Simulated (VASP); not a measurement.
# AlAs (F-43m) in VASP: notebook, part 3 of 3

VASP 6.6.1. Earlier steps stand in the parts before.

**5. Relaxation of cell and atoms, PBEsol, target pressure 30 GPa, at which the enthalpy is minimised**

Input file INCAR:

```
SYSTEM = AlAs
PREC = Accurate
ENCUT = 500
EDIFF = 1E-7
ISMEAR = -1
SIGMA = 0.05
LREAL = .False.
LASPH = .True.
NELM = 120
ALGO = Normal
ISIF = 3
LWAVE = .False.
LCHARG = .False.
GGA = PS
IBRION = 2
NSW = 80
EDIFFG = -0.02
PSTRESS = 300.0
GGA_COMPAT = .False.
NELMIN = 4
```

Input file KPOINTS:

```
regular mesh
0
Gamma
  8 8 8
  0 0 0
```

Input file POSCAR:

```
AlAs
1.0
    0.0000000000      2.8304000000      2.8304000000
    2.8304000000      0.0000000000      2.8304000000
    2.8304000000      2.8304000000      0.0000000000
As Al
1 1
Direct
    0.7500000000      0.7500000000      0.7500000000
    0.0000000000      0.0000000000      0.0000000000
```

Potentials or basis: VASP PAW PBE potentials, release 64 (As, Al).

Launch:

```console
cat potpaw_PBE.64/As/POTCAR potpaw_PBE.64/Al/POTCAR > POTCAR
mpirun -np 1 vasp_std > vasp.out
```

OUTCAR:

```text
SYSTEM = AlAs
   PREC = Accurate
   ENCUT = 500
   EDIFF = 1E-7
   ISMEAR = -1
   LREAL = .False.
   LASPH = .True.
   NELM = 120
   ISIF = 3
   GGA = PS
   IBRION = 2
   NSW = 80
   EDIFFG = -0.02
   PSTRESS = 300.0
   NELMIN = 4

 ion  position               nearest neighbor table
   1  0.750  0.750  0.750-   2 2.45   2 2.45   2 2.45   2 2.45
   2  0.000  0.000  0.000-   1 2.45   1 2.45   1 2.45   1 2.45

  LATTYP: Found a face centered cubic cell.
 ALAT       =     5.6608000000

  Lattice vectors:

 A1 = (   0.0000000000,   2.8304000000,   2.8304000000)
 A2 = (   2.8304000000,   0.0000000000,   2.8304000000)
 A3 = (   2.8304000000,   2.8304000000,   0.0000000000)

Analysis of symmetry for initial positions (statically):
=====================================================================
 Subroutine PRICEL returns:
 Original cell was already a primitive cell.

 Routine SETGRP: Setting up the symmetry group for a
 face centered cubic supercell.

 Subroutine GETGRP returns: Found 24 space group operations
 (whereof 24 operations were pure point group operations)
 out of a pool of 48 trial point group operations.

The static configuration has the point symmetry T_d .

Analysis of symmetry for dynamics (positions and initial velocities):
=====================================================================
 Subroutine PRICEL returns:
 Original cell was already a primitive cell.

 Routine SETGRP: Setting up the symmetry group for a
 face centered cubic supercell.

 Subroutine GETGRP returns: Found 24 space group operations
 (whereof 24 operations were pure point group operations)
 out of a pool of 48 trial point group operations.

The dynamic configuration has the point symmetry T_d .

 Subroutine INISYM returns: Found 24 space group operations
 (whereof 24 operations are pure point group operations),
 and found     1 'primitive' translations

[... 78 lines left out ...]
   total plane-waves  NPLWV =  27000
   dimension x,y,z NGX =    30 NGY =   30 NGZ =   30
   dimension x,y,z NGXF=    60 NGYF=   60 NGZF=   60
   ions per type =               1   1
   NGX,Y,Z   is equivalent  to a cutoff of  12.46, 12.46, 12.46 a.u.
   NGXF,Y,Z  is equivalent  to a cutoff of  24.92, 24.92, 24.92 a.u.
 SYSTEM =  AlAs
   PREC   = accura    normal or accurate (medium, high low for compatibility)
   ISTART =      0    job   : 0-new  1-cont  2-samecut
   ICHARG =      2    charge: 1-file 2-atom 10-const
   ISPIN  =      1    spin polarized calculation?
   LNONCOLLINEAR =      F non collinear calculations
   LSORBIT =      F    spin-orbit coupling
   LASPH  =      T    aspherical Exc in radial PAW
   ENCUT  =  500.0 eV  36.75 Ry    6.06 a.u.   7.30  7.30  7.30*2*pi/ulx,y,z
   NELM   =    120;   NELMIN=  4; NELMDL= -5     # of ELM steps
   EDIFF  = 0.1E-06   stopping-criterion for ELM
   LREAL  =      F    real-space projection
   EDIFFG = -.2E-01   stopping-criterion for IOM
   NSW    =     80    number of steps for IOM
   IBRION =      2    ionic relax: 0-MD 1-quasi-New 2-CG
   NFREE  =      1    steps in history (QN), initial steepest desc. (CG)
   ISIF   =      3    stress and relaxation
   ISYM   =      2    0-nonsym 1-usesym 2-fastsym
   POTIM  = 0.5000    time-step for ionic-motion
   TEBEG  =    0.0;   TEEND  =   0.0 temperature during run
   PSTRESS=  300.0 pullay stress
   NELECT =       8.0000    total number of electrons
   NUPDOWN=      -1.0000    fix difference up-down
   EMIN   =  10.00;   EMAX   =-10.00  energy-range for DOS
   EFERMI =   0.00;   METHOD = LEGACY
   ISMEAR =    -1;   SIGMA  =   0.05  broadening in eV -4-tet -1-fermi 0-gaus
   EFERMI_NEDOS =   21; number of points for ismear=-14 and -15
   IALGO  =     38    algorithm
   IMIX   =      4    mixing-type and parameters
     AMIX     =   0.40;   BMIX     =  1.00
     AMIX_MAG =   1.60;   BMIX_MAG =  1.00
  volume/ion in A,a.u.               =      22.67       153.02
  Fermi-wavevector in a.u.,A,eV,Ry     =   0.918150  1.735052 11.469706  0.843000
  Thomas-Fermi vector in A             =   2.043199
   LORBIT       =      0    0 simple, 1 ext, 2 COOP (PROOUT), +10 PAW based schemes
   GGA     = PS    functional components
   LHFCALC =     F    Hartree Fock is set to
   AEXX    =    0.0000 exact exchange contribution
   IVDW    =     0    specifies the selected vdW correction
   LEPSILON=     F    determine dielectric tensor
   LRPA    =     F    only Hartree local field effects (RPA)
 conjugate gradient relaxation of ions
 non-spin polarized calculation
  energy-cutoff  :      500.00
  volume of cell :       45.35
 maximum number of plane-waves:      1174
 NGX is ok and might be reduce to    30
   NGX = 15   NGY = 15   NGZ = 15

--------------------------------------- Ionic step        1  -------------------------------------------

 number of electron       8.0000000 magnetization

 Free energy of the ion-electron system (eV)
  ---------------------------------------------------
  ext. energy  EPLUGINS =         0.00000000
  ---------------------------------------------------
  free energy    TOTEN  =       -10.06354136 eV

  energy without entropy =      -10.06354133  energy(sigma->0) =      -10.06354135

 E-fermi :   4.4693     XC(G=0):  -9.1955

 val. band max:        3.8020673239   @ k =   0.0000   0.0000   0.0000
 cond. band min:       5.1210677399   @ k =   0.5000   0.5000   0.0000
 fundamental gap:      1.3190004161
 Fermi energy:         4.4693121286
[... 688 lines left out ...]
--------------------------------------- Ionic step        5  -------------------------------------------

 number of electron       7.9999999 magnetization

 Free energy of the ion-electron system (eV)
  ---------------------------------------------------
  ext. energy  EPLUGINS =         0.00000000
  ---------------------------------------------------
  free energy    TOTEN  =        -9.30184108 eV

  energy without entropy =       -9.30183736  energy(sigma->0) =       -9.30183922

 E-fermi :   6.4689     XC(G=0): -10.1386

 val. band max:        6.0583673887   @ k =   0.0000   0.0000   0.0000
 cond. band min:       6.8688587307   @ k =   0.5000   0.5000   0.0000
 fundamental gap:      0.8104913420
 Fermi energy:         6.4689165474
[... 297 lines left out ...]
  energy  without entropy=       -9.3018373635  energy(sigma->0) =       -9.30183922

  enthalpy is  TOTEN    =        -2.6003971984 eV   P V=        6.7014438844

 reached required accuracy - stopping structural energy minimisation
```

OSZICAR:

```text
N       E                     dE             d eps       ncg     rms          rms(c)
DAV:   1     0.131789333387E+02    0.13179E+02   -0.31168E+03   464   0.738E+02
DAV:   2    -0.979589464251E+01   -0.22975E+02   -0.22533E+02   656   0.888E+01
DAV:   3    -0.103293816899E+02   -0.53349E+00   -0.53349E+00   592   0.182E+01
[... 49 lines left out ...]
DAV:   3    -0.930184985030E+01    0.24833E-03   -0.94342E-04   536   0.158E-01    0.353E-02
DAV:   4    -0.930184281247E+01    0.70378E-05   -0.19783E-05   528   0.326E-02    0.213E-02
DAV:   5    -0.930184093085E+01    0.18816E-05   -0.31127E-06   592   0.110E-02    0.916E-03
DAV:   6    -0.930184107611E+01   -0.14526E-06   -0.11460E-07   384   0.263E-03    0.212E-03
DAV:   7    -0.930184108280E+01   -0.66963E-08   -0.21682E-08   232   0.937E-04
   5 F= -.26003972E+01 E0= -.26003953E+01  d E =-.102835E+01
```

Wall time 1.9 min (1 thread of Intel Xeon 8259CL, shared host); peak memory 0.18 GiB.

Results:

```yaml
Free_energy: -9.3018 eV
Relaxed_volume: 17.89 Å³/atom
Relaxed_cell: a = 3.699 Å, b = 3.699 Å, c = 3.699 Å, α = 60.00°, β = 60.00°, γ = 60.00°
Space_group_after_relaxing_to_0.1_Å: F-43m (No. 216)
Energy_change_on_relaxing_the_run_minimises_the_enthalpy: +380.9 meV/atom
Ionic_steps: 5
Pressure_after_relaxing: 30.0 GPa
Band_gap_on_the_k_mesh: 0.81 eV (least direct gap 3.58 eV)
```

Step by step:
```csv
step,energy change (eV),largest force (eV/Å),pressure (GPa),volume (Å³)
1,0.0000,0.0000,0.82,45.35
2,7.6396,0.0000,189.14,23.29
3,0.5573,0.0000,24.30,37.00
4,0.6962,0.0000,28.23,36.15
5,0.7617,0.0000,30.02,35.79
```

Final structure:
```yaml
crystal:
  lattice:
    - [0.00000, 2.61563, 2.61563]
    - [2.61563, 0.00000, 2.61563]
    - [2.61563, 2.61563, 0.00000]
  atoms:
    - { symbol: As, position: [0.75000, 0.75000, 0.75000] }
    - { symbol: Al, position: [0.00000, 0.00000, 0.00000] }
```

Caveat: the cell is relaxed towards a set pressure, so the run minimises the enthalpy, not the energy; the volume moved by over 15 % at a fixed basis, so the end points are rough; the PAW data sets were made with another functional, which shifts forces and pressure a little.

**6. Single point, r2SCAN, collinear spin**

POSCAR is that of step 5.

Input file INCAR.step1:

```
SYSTEM = AlAs
ALGO = Normal
EDIFF = 1E-5
ENCUT = 560
GGA = PE
GGA_COMPAT = .False.
ISMEAR = 0
ISPIN = 2
LASPH = .True.
LCHARG = .False.
LREAL = .False.
LWAVE = .True.
MAGMOM = 0.5 0
NBANDS = 20
NELM = 200
PREC = Accurate
SIGMA = 0.1
```

Input file INCAR.step2:

```
SYSTEM = AlAs
ALGO = Normal
EDIFF = 1E-6
ENCUT = 560
GGA_COMPAT = .False.
ISIF = 2
ISMEAR = 0
ISPIN = 2
ISTART = 1
LASPH = .True.
LCHARG = .True.
LELF = .True.
LMIXTAU = .True.
LORBIT = 11
LREAL = .False.
LVHAR = .True.
LWAVE = .False.
MAGMOM = 0.5 0
METAGGA = R2SCAN
NBANDS = 20
NELM = 200
PREC = Accurate
SIGMA = 0.1
```

Input file KPOINTS:

```
k-points
0
Gamma
  8 8 8
  0 0 0
```

Potentials or basis: VASP PAW PBE potentials, release 64 (As_d, Al).

Launch:

```console
cat potpaw_PBE.64/As_d/POTCAR potpaw_PBE.64/Al/POTCAR > POTCAR
cp INCAR.step1 INCAR
mpirun -np 1 vasp_std > vasp.out
cp INCAR.step2 INCAR
mpirun -np 1 vasp_std > vasp.out
```

Run time: 4.8 min. Hardware: 1 thread of AMD EPYC 7R43 (Zen 3), shared host; peak memory 0.21 GiB.

The run converged. Its results:

```
Free energy                                           : -22.7290 eV
Pressure                                              : 0.6 GPa
Band gap on the k mesh                                : 1.80 eV (least direct gap 2.69 eV)
Net moment                                            : 0.00 μB per cell
Valence electrons inside the program's atomic spheres : As 13.76; Al 0.78
```

Levels at points of the mesh, in eV from the valence-band top:
Spin up:
| k point | band 7 | band 8 | band 9 | band 10 | band 11 | band 12 |
| --- | --- | --- | --- | --- | --- | --- |
| (0.00, 0.00, 0.00) | 0.00 | 0.00 | 0.00 | 2.69 | 4.72 | 4.72 |
| (0.50, 0.00, 0.00) | -5.69 | -0.85 | -0.85 | 2.65 | 5.11 | 5.11 |
| (0.50, 0.50, 0.00) | -5.54 | -2.24 | -2.24 | 1.80 | 2.69 | 11.17 |
Spin down:
| k point | band 6 | band 7 | band 8 | band 9 | band 10 | band 11 | band 12 | band 13 |
| --- | --- | --- | --- | --- | --- | --- | --- | --- |
| (0.00, 0.00, 0.00) | -12.32 | 0.00 | 0.00 | 0.00 | 2.69 | 4.72 | 4.72 | 4.72 |
| (0.50, 0.00, 0.00) | -10.84 | -5.69 | -0.85 | -0.85 | 2.65 | 5.11 | 5.11 | 8.40 |
| (0.50, 0.50, 0.00) | -10.26 | -5.54 | -2.24 | -2.24 | 1.80 | 2.69 | 11.17 | 11.17 |

Caveat: the PAW data sets were made with another functional, which shifts forces and pressure a little.

**7. The runs side by side**

```tsv
task	level	potentials or basis	spin	cell	cutoff (eV)	smearing	gap on the mesh (eV)	pressure (GPa)
relaxation of cell and atoms	PBEsol	VASP PAW PBE potentials, release 64 (As, Al)	off	relaxed to 5 GPa	500	fermi-dirac 0.05 eV	1.23	5.0
relaxation of cell and atoms	PBEsol	VASP PAW PBE potentials, release 64 (As, Al)	off	relaxed to 10 GPa	500	fermi-dirac 0.05 eV	1.13	10.0
relaxation of cell and atoms	PBEsol	VASP PAW PBE potentials, release 64 (As, Al)	off	relaxed to 20 GPa	500	fermi-dirac 0.05 eV	0.96	20.0
relaxation of cell and atoms	PBEsol	VASP PAW PBE potentials, release 64 (As, Al)	off	relaxed to 30 GPa	500	fermi-dirac 0.05 eV	0.81	30.0
single point	r2SCAN	VASP PAW PBE potentials, release 64 (As_d, Al)	collinear	as given	560	gaussian 0.1 eV	1.80	0.6
```

Alike in all rows: k mesh 8 × 8 × 8.

Caveats: the PAW data sets were made with another functional, which shifts forces and pressure a little; the cell is relaxed towards a set pressure, so the run minimises the enthalpy, not the energy (at least some runs); the volume moved by over 15 % at a fixed basis, so the end points are rough (at least some runs).

Absolute energies hang on the potentials; compare differences alone.
